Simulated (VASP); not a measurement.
Write the native input for VASP 6.6.1 that does the following.

* Task: relaxation of the atoms
* Functional: LDA
* Potentials or basis: VASP PAW LDA potentials, release 64 (Ga_d, In_d, As)
* Cutoff: 520 eV
* k mesh: 5 × 5 × 5
* Occupations: gaussian, width 0.02 eV
* Spin: no spin polarisation
* Dipole correction: no
* Further INCAR settings: ALGO = Normal; EDIFF = 1e-06; IBRION = 2; EDIFFG = -0.005; NSW = 80

The structure of In3GaAs4 lies in POSCAR:

```
In3GaAs4
1.0
    5.9570500000      0.0000000000      0.0000000000
    0.0000000000      5.9570500000      0.0000000000
    0.0000000000      0.0000000000      5.9570500000
Ga In As
1 3 4
Direct
    0.0000000000      0.0000000000      0.0000000000
    0.0000000000      0.5000000000      0.5000000000
    0.5000000000      0.0000000000      0.5000000000
    0.5000000000      0.5000000000      0.0000000000
    0.2500000000      0.2500000000      0.2500000000
    0.2500000000      0.7500000000      0.7500000000
    0.7500000000      0.2500000000      0.7500000000
    0.7500000000      0.7500000000      0.2500000000
```

These files were run (other wordings do the same):

INCAR

```
SYSTEM = In3GaAs4
ALGO = Normal
EDIFF = 1E-6
EDIFFG = -0.005
ENCUT = 520
GGA = CA
IBRION = 2
ISIF = 2
ISMEAR = 0
LASPH = .True.
LCHARG = .False.
LREAL = .False.
LWAVE = .False.
NELM = 80
NSW = 80
PREC = Accurate
SIGMA = 0.02
```

KPOINTS

```
k-points
0
Gamma
  5 5 5
  0 0 0
```

Potentials or basis: VASP PAW LDA potentials, release 64 (Ga_d, In_d, As).

Launch:

```sh
$ cat potpaw_LDA.64/Ga_d/POTCAR potpaw_LDA.64/In_d/POTCAR potpaw_LDA.64/As/POTCAR > POTCAR
$ mpirun -np 1 vasp_std > vasp.out
```

Results of the run:

The energy gained by relaxing is 26.4 meV/atom. The ionic steps are 3 and the pressure after relaxing is -0.9 GPa. The band gap on the k mesh is zero (filled and empty bands touch).

Caveat: semilocal functionals underestimate gaps, and a narrow one can read as zero; spin-orbit coupling is left out, which moves the levels of the heavy elements.

It took 3.3 min on 1 thread of Intel(R) Xeon(R) Platinum 8259CL CPU @ 2.50GHz (Skylake/Cascade Lake), on a shared host, peak memory 0.3 GiB.
